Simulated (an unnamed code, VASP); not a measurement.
# Al2Cu in VASP and in the unnamed code

```
Al Cu
1.0
     4.08417    0.00000    0.02553
     0.00000    4.08417    0.00000
     0.01779    0.00000    2.84639
Al Cu
2 1
Direct
  0.50000 0.00000 0.50000
  0.00000 0.50000 0.50000
  0.00000 0.00000 0.00000
```

Change from the starting cell: strain +0.0125 x Voigt [0, 0, 0, 0, 1, 0], atoms carried along.

Alike in both runs: task single point; functional PBEsol; k mesh 12 × 12 × 16; occupations gaussian, width 0.15 eV; no spin polarisation.

|  | VASP | unnamed code |
| --- | --- | --- |
| version | VASP 6.6.1 | unnamed code |
| potentials or method | VASP PAW PBE potentials, release 64 (Al, Cu) | scalar-relativistic, plane waves, PAW |
| plane-wave cutoff (eV) | 520 | 420 |
| valence electrons in the cell | 17 | 25 |

|  | VASP | unnamed code | unnamed code less VASP |
| --- | --- | --- | --- |
| gap on the k mesh at the Fermi level (eV) | none | none | - |
| pressure (GPa) | 0.1 | 0.1 | 0.00 |
| traceless stress, the component that is largest in VASP (GPa) | -0.77 | -0.75 | +0.011 |

VASP's potentials were made for PBE, not for PBEsol. A gap of «none» marks a metal or a gap that the smearing closes. VASP's potentials hold 17 valence electrons a cell and the unnamed code's 25, so a difference there can come from the potentials and not from the codes.

How long it took:

- unnamed code: 28 s of wall time on 1 thread of an Arm Neoverse V2, started by `dft run input.yaml --threads 1 --pin off --max-ram 2560MiB --backend cpu --events-out ev --progress --plain --runs-dir out`.

Each time is that of a single run on a host shared with other jobs, which can slow it. A time includes anything else that the run computed. The unnamed code was a development build.
